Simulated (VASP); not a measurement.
# TaAl2O5 (Pmmm) in VASP: single point with PBE

Aim: the single point of TaAl2O5 with PBE.

All numbers are computed with VASP 6.6.1; they aren't measurements. Logs are shortened: lines on timing, memory, paths and dates and some standing lists are left out, and cuts for length are marked.

## Step 1: The cell of the first run

It takes space group Pmmm (No. 47, orthorhombic). Conventional cell: a = 2.846 Å, b = 4.162 Å, c = 7.917 Å, α = 90.00°, β = 90.00°, γ = 90.00°. Within 2.9 Å of Ta (site symmetry mmm) lie 8 O at 2.16 Å and 2 Ta at 2.85 Å. Within 2.5 Å of Al (site symmetry mm2) lie 4 O at 1.86 to 2.40 Å and 1 Al at 2.39 Å. Within 2.5 Å of O (site symmetry m) lie 1 Al at 1.86 Å and 3 O at 2.04 to 2.46 Å and 2 Ta at 2.16 Å. O (site symmetry mmm) has 4 Al at 2.40 Å and 6 O at 2.85 to 2.91 Å within 3.2 Å.

The cell was generated, and may not be a known phase.

## Step 2: Single point, PBE

INCAR

```
SYSTEM = TaAl2O5
PREC     = Accurate       ! precision mode
ENCUT    = 600            ! plane-wave cutoff, eV
EDIFF    = 1E-6           ! SCF threshold, eV
ISMEAR   = 0              ! smearing method
SIGMA    = 0.15           ! smearing width, eV
LREAL    = .False.        ! projectors in reciprocal space
LASPH    = .True.         ! aspherical terms in the spheres
NELM     = 120            ! most SCF steps
ALGO     = Normal         ! electronic algorithm
ISIF     = 2              ! what is computed and relaxed
LWAVE    = .False.        ! write WAVECAR
LCHARG   = .False.        ! write CHGCAR
GGA      = PE             ! functional
NBANDS   = 34             ! bands
GGA_COMPAT= .False.
```

KPOINTS

```
regular mesh
0
Gamma
  4 3 2
  0 0 0
```

POSCAR

```
TaAl2O5
1.0
    2.8459342950      0.0000000000      0.0000000000
    0.0000000000      4.1620227004      0.0000000000
    0.0000000000      0.0000000000      7.9173225170
Ta Al O
1 2 5
Direct
    0.0000000000      0.5000000000      0.5000000000
    0.5000000000      0.5000000000      0.1509812860
    0.5000000000      0.5000000000      0.8490187140
    0.5000000000      0.2450895687      0.6553322317
    0.5000000000      0.2450895687      0.3446677683
    0.5000000000      0.7549104313      0.3446677683
    0.5000000000      0.7549104313      0.6553322317
    0.5000000000      0.0000000000      0.0000000000
```

Potentials or basis: VASP PAW PBE potentials, release 64 (Ta_pv, Al, O).

The run is started by

```bash
> cat potpaw_PBE.64/Ta_pv/POTCAR potpaw_PBE.64/Al/POTCAR potpaw_PBE.64/O/POTCAR > POTCAR
> mpirun -np 1 vasp_std > vasp.out
```

OUTCAR:

```text
SYSTEM = TaAl2O5
   PREC = Accurate
   ENCUT = 600
   EDIFF = 1E-6
   ISMEAR = 0
   LREAL = .False.
   LASPH = .True.
   NELM = 120
   ISIF = 2
   GGA = PE

 ion  position               nearest neighbor table
   1  0.000  0.500  0.500-   4 2.16   5 2.16   6 2.16   7 2.16   4 2.16   5 2.16   6 2.16   7 2.16
                             2 3.11   3 3.11   2 3.11   3 3.11
   2  0.500  0.500  0.151-   5 1.86   6 1.86   3 2.39   8 2.40   8 2.40   1 3.11   1 3.11
   3  0.500  0.500  0.849-   4 1.86   7 1.86   2 2.39   8 2.40   8 2.40   1 3.11   1 3.11
   4  0.500  0.245  0.655-   3 1.86   1 2.16   1 2.16
   5  0.500  0.245  0.345-   2 1.86   1 2.16   1 2.16
   6  0.500  0.755  0.345-   2 1.86   1 2.16   1 2.16
   7  0.500  0.755  0.655-   3 1.86   1 2.16   1 2.16
   8  0.500  0.000  0.000-   2 2.40   3 2.40   2 2.40   3 2.40

  LATTYP: Found a simple orthorhombic cell.
 ALAT       =     2.8459342950
 B/A-ratio  =     1.4624451126
 C/A-ratio  =     2.7819765660

  Lattice vectors:

 A1 = (   2.8459342950,   0.0000000000,   0.0000000000)
 A2 = (   0.0000000000,   4.1620227004,   0.0000000000)
 A3 = (   0.0000000000,   0.0000000000,   7.9173225170)

Analysis of symmetry for initial positions (statically):
=====================================================================
 Subroutine PRICEL returns:
 Original cell was already a primitive cell.

 Routine SETGRP: Setting up the symmetry group for a
 simple orthorhombic supercell.

 Subroutine GETGRP returns: Found  8 space group operations
 (whereof  8 operations were pure point group operations)
 out of a pool of  8 trial point group operations.

The static configuration has the point symmetry D_2h.

Analysis of symmetry for dynamics (positions and initial velocities):
=====================================================================
 Subroutine PRICEL returns:
 Original cell was already a primitive cell.

 Routine SETGRP: Setting up the symmetry group for a
 simple orthorhombic supercell.

 Subroutine GETGRP returns: Found  8 space group operations
 (whereof  8 operations were pure point group operations)
 out of a pool of  8 trial point group operations.

The dynamic configuration has the point symmetry D_2h.

 Subroutine INISYM returns: Found  8 space group operations
 (whereof  8 operations are pure point group operations),
 and found     1 'primitive' translations

----------------------------------------------------------------------------------------

                                     Primitive cell

  volume of cell :      93.7794

  direct lattice vectors                    reciprocal lattice vectors
     2.845934295  0.000000000  0.000000000     0.351378457  0.000000000  0.000000000
     0.000000000  4.162022700  0.000000000     0.000000000  0.240267791  0.000000000
     0.000000000  0.000000000  7.917322517     0.000000000  0.000000000  0.126305326

  length of vectors
     2.845934295  4.162022700  7.917322517     0.351378457  0.240267791  0.126305326

  position of ions in fractional coordinates (direct lattice)
     0.000000000  0.500000000  0.500000000
     0.500000000  0.500000000  0.150981286
     0.500000000  0.500000000  0.849018714
     0.500000000  0.245089569  0.655332232
     0.500000000  0.245089569  0.344667768
     0.500000000  0.754910431  0.344667768
     0.500000000  0.754910431  0.655332232
     0.500000000  0.000000000  0.000000000

  ion indices of the primitive-cell ions
   primitive index   ion index
                 1           1
                 2           2
                 3           3
                 4           4
                 5           5
                 6           6
                 7           7
                 8           8

----------------------------------------------------------------------------------------

 KPOINTS: regular mesh

Automatic generation of k-mesh.
 Grid dimensions read from file:
 generate k-points for:    4    3    2

 Generating k-lattice:

  Cartesian coordinates                     Fractional coordinates (reciprocal lattice)
     0.087844614  0.000000000  0.000000000     0.250000000  0.000000000  0.000000000
     0.000000000  0.080089264  0.000000000     0.000000000  0.333333333  0.000000000
     0.000000000  0.000000000  0.063152663     0.000000000  0.000000000  0.500000000

  Length of vectors
     0.087844614  0.080089264  0.063152663

  Shift w.r.t. Gamma in fractional coordinates (k-lattice)
     0.000000000  0.000000000  0.000000000

 Subroutine IBZKPT returns following result:
 ===========================================

 Found     12 irreducible k-points:

 Following reciprocal coordinates:
            Coordinates               Weight
  0.000000  0.000000  0.000000      1.000000
  0.250000  0.000000  0.000000      2.000000
  0.500000  0.000000  0.000000      1.000000
  0.000000  0.333333  0.000000      2.000000
  0.250000  0.333333  0.000000      4.000000
  0.500000  0.333333  0.000000      2.000000
  0.000000  0.000000  0.500000      1.000000
  0.250000  0.000000  0.500000      2.000000
  0.500000  0.000000  0.500000      1.000000
  0.000000  0.333333  0.500000      2.000000
  0.250000  0.333333  0.500000      4.000000
  0.500000  0.333333  0.500000      2.000000
   k-points           NKPTS =     12   k-points in BZ     NKDIM =     12   number of bands    NBANDS=     34
   number of dos      NEDOS =    301   number of ions     NIONS =      8
   total plane-waves  NPLWV =  55296
   dimension x,y,z NGX =    24 NGY =   36 NGZ =   64
   dimension x,y,z NGXF=    48 NGYF=   72 NGZF=  128
   ions per type =               1   2   5
   NGX,Y,Z   is equivalent  to a cutoff of  14.02, 14.38, 13.44 a.u.
   NGXF,Y,Z  is equivalent  to a cutoff of  28.04, 28.76, 26.88 a.u.
 SYSTEM =  TaAl2O5
   PREC   = accura    normal or accurate (medium, high low for compatibility)
   ISTART =      0    job   : 0-new  1-cont  2-samecut
   ICHARG =      2    charge: 1-file 2-atom 10-const
   ISPIN  =      1    spin polarized calculation?
   LNONCOLLINEAR =      F non collinear calculations
   LSORBIT =      F    spin-orbit coupling
   LASPH  =      T    aspherical Exc in radial PAW
   ENCUT  =  600.0 eV  44.10 Ry    6.64 a.u.   5.68  8.31 15.81*2*pi/ulx,y,z
   NELM   =    120;   NELMIN=  2; NELMDL= -5     # of ELM steps
   EDIFF  = 0.1E-05   stopping-criterion for ELM
   LREAL  =      F    real-space projection
   EDIFFG = 0.1E-04   stopping-criterion for IOM
   NSW    =      0    number of steps for IOM
   IBRION =     -1    ionic relax: 0-MD 1-quasi-New 2-CG
   NFREE  =      0    steps in history (QN), initial steepest desc. (CG)
   ISIF   =      2    stress and relaxation
   ISYM   =      2    0-nonsym 1-usesym 2-fastsym
   POTIM  = 0.5000    time-step for ionic-motion
   TEBEG  =    0.0;   TEEND  =   0.0 temperature during run
   PSTRESS=    0.0 pullay stress
   NELECT =      47.0000    total number of electrons
   NUPDOWN=      -1.0000    fix difference up-down
   EMIN   =  10.00;   EMAX   =-10.00  energy-range for DOS
   EFERMI =   0.00;   METHOD = LEGACY
   ISMEAR =     0;   SIGMA  =   0.15  broadening in eV -4-tet -1-fermi 0-gaus
   EFERMI_NEDOS =   21; number of points for ismear=-14 and -15
   IALGO  =     38    algorithm
   IMIX   =      4    mixing-type and parameters
     AMIX     =   0.40;   BMIX     =  1.00
     AMIX_MAG =   1.60;   BMIX_MAG =  1.00
  volume/ion in A,a.u.               =      11.72        79.11
  Fermi-wavevector in a.u.,A,eV,Ry     =   1.300384  2.457369 23.007427  1.690998
  Thomas-Fermi vector in A             =   2.431586
   LORBIT       =      0    0 simple, 1 ext, 2 COOP (PROOUT), +10 PAW based schemes
   GGA     = PE    functional components
   LHFCALC =     F    Hartree Fock is set to
   AEXX    =    0.0000 exact exchange contribution
   IVDW    =     0    specifies the selected vdW correction
   LEPSILON=     F    determine dielectric tensor
   LRPA    =     F    only Hartree local field effects (RPA)
 non-spin polarized calculation
 Gauss-broadening in eV      SIGMA  =   0.15
  energy-cutoff  :      600.00
  volume of cell :       93.78
 maximum number of plane-waves:      3144
 NGX is ok and might be reduce to    24

 number of electron      46.9999998 magnetization

 Free energy of the ion-electron system (eV)
  ---------------------------------------------------
  ext. energy  EPLUGINS =         0.00000000
  ---------------------------------------------------
  free energy    TOTEN  =       -54.05059098 eV

  energy without entropy =      -53.99659996  energy(sigma->0) =      -54.02359547

 E-fermi :   4.8786     XC(G=0): -10.7296

 val. band max:        4.8777112699   @ k =   0.0000   0.3333   0.0000
 cond. band min:       4.8805668631   @ k =   0.0000   0.3333   0.5000
 fundamental gap:      0.0028555932
 Fermi energy:         4.8786239584

 k-point     1 :       0.0000    0.0000    0.0000
  band No.  band energies     occupation
      1     -31.3341      2.00000
      2     -31.2565      2.00000
      3     -30.7409      2.00000
      4     -16.4011      2.00000
      5     -15.1955      2.00000
      6     -12.9296      2.00000
[... 26 lines left out ...]
     33      12.7097      0.00000
     34      13.2971      0.00000

 k-point     2 :       0.2500    0.0000    0.0000
  band No.  band energies     occupation
      1     -31.2539      2.00000
      2     -31.2423      2.00000
      3     -31.1839      2.00000
      4     -15.7842      2.00000
      5     -15.3366      2.00000
      6     -13.0511      2.00000
[... 26 lines left out ...]
     33      13.0036      0.00000
     34      13.3287      0.00000

 k-point     3 :       0.5000    0.0000    0.0000
  band No.  band energies     occupation
      1     -31.7263      2.00000
      2     -31.1481      2.00000
      3     -31.1098      2.00000
      4     -15.4982      2.00000
      5     -15.1569      2.00000
      6     -13.2094      2.00000
[... 26 lines left out ...]
     33      12.7236      0.00000
     34      13.5294      0.00000

 k-point     4 :       0.0000    0.3333    0.0000
  band No.  band energies     occupation
      1     -31.3319      2.00000
      2     -31.2678      2.00000
      3     -30.7405      2.00000
      4     -15.8983      2.00000
      5     -14.7687      2.00000
      6     -13.8448      2.00000
[... 26 lines left out ...]
     33      13.1030      0.00000
     34      13.4276      0.00000

 k-point     5 :       0.2500    0.3333    0.0000
  band No.  band energies     occupation
      1     -31.2519      2.00000
      2     -31.2408      2.00000
      3     -31.1932      2.00000
      4     -15.3065      2.00000
      5     -14.8943      2.00000
      6     -13.8701      2.00000
[... 177 lines left out ...]
 k-point    10 :       0.0000    0.3333    0.5000
  band No.  band energies     occupation
      1     -31.3319      2.00000
      2     -31.2678      2.00000
      3     -30.7405      2.00000
      4     -15.8932      2.00000
      5     -14.7792      2.00000
      6     -13.8377      2.00000
[... 26 lines left out ...]
     33      11.7658      0.00000
     34      13.3735      0.00000

 k-point    11 :       0.2500    0.3333    0.5000
  band No.  band energies     occupation
      1     -31.2520      2.00000
      2     -31.2408      2.00000
      3     -31.1932      2.00000
      4     -15.3011      2.00000
      5     -14.9010      2.00000
      6     -13.8659      2.00000
[... 26 lines left out ...]
     33      12.6129      0.00000
     34      13.2066      0.00000

 k-point    12 :       0.5000    0.3333    0.5000
  band No.  band energies     occupation
      1     -31.7233      2.00000
      2     -31.1474      2.00000
      3     -31.1172      2.00000
      4     -15.0720      2.00000
      5     -14.7781      2.00000
      6     -13.8367      2.00000
[... 26 lines left out ...]
     33      12.1099      0.00000
     34      13.0557      0.00000

------------------------ aborting loop because EDIFF is reached ----------------------------------------

  FORCE on cell =-STRESS in cart. coord.  units (eV):
  Direction    XX          YY          ZZ          XY          YZ          ZX
  --------------------------------------------------------------------------------------
  -------------------------------------------------------------------------------------
  Total        0.2620440     -0.0706714      0.2722400      0.0000000      0.0000000      0.0000000
  in kB        4.4768971     -1.2073873      4.6510918      0.0000000      0.0000000      0.0000000
  external PRESSURE =       2.6402006 kB  Pullay stress =       0.0000000 kB

 VOLUME and BASIS-vectors are now :
 -----------------------------------------------------------------------------
  energy-cutoff  :      600.00
  volume of cell :       93.78
      direct lattice vectors                 reciprocal lattice vectors
     2.845934295  0.000000000  0.000000000     0.351378457  0.000000000  0.000000000
     0.000000000  4.162022700  0.000000000     0.000000000  0.240267791  0.000000000
     0.000000000  0.000000000  7.917322517     0.000000000  0.000000000  0.126305326

 POSITION                                       TOTAL-FORCE (eV/Angst)
 -----------------------------------------------------------------------------------
      0.00000      2.08101      3.95866         0.000000      0.000000      0.000000
      1.42297      2.08101      1.19537         0.000000      0.000000     -0.034149
      1.42297      2.08101      6.72195         0.000000     -0.000000      0.034149
      1.42297      1.02007      5.18848         0.000000     -0.058680      0.039885
      1.42297      1.02007      2.72885         0.000000     -0.058680     -0.039885
      1.42297      3.14195      2.72885         0.000000      0.058680     -0.039885
      1.42297      3.14195      5.18848         0.000000      0.058680      0.039885
      1.42297      0.00000      0.00000         0.000000      0.000000      0.000000
 -----------------------------------------------------------------------------------
    total drift:                                0.000000      0.000000      0.000000

  FREE ENERGIE OF THE ION-ELECTRON SYSTEM (eV)
  ---------------------------------------------------
  free  energy   TOTEN  =       -54.0505909833 eV

  energy  without entropy=      -53.9965999610  energy(sigma->0) =      -54.02359547
```

It took 46 s on 1 thread of Intel Xeon (Emerald Rapids), shared host; peak memory 0.24 GiB.

Results:

| Property | Result |
| --- | --- |
| Free energy | -54.0506 eV |
| Pressure | 0.3 GPa |
| Largest force | 0.071 eV/Å |
| Band gap on the k mesh | zero (an odd number of electrons rules out a gap without spin polarisation) |

Forces on the atoms (eV/Å):
```
Ta   0.000  0.000  0.000
Al   0.000  0.000 -0.034
Al   0.000  0.000  0.034
O    0.000 -0.059  0.040
O    0.000 -0.059 -0.040
O    0.000  0.059 -0.040
O    0.000  0.059  0.040
O    0.000  0.000  0.000
```

Stress tensor (GPa, compression positive):
```
 0.45  0.00  0.00
 0.00 -0.12  0.00
 0.00  0.00  0.47
```

Caveat: the k points lie up to 0.55 Å⁻¹ apart, too coarse for converged energies and pressures of a metal; spin-orbit coupling is left out, which moves the levels of the heavy elements; an odd number of electrons without spin polarisation forces a metal; a magnetic or distorted state may lie lower.
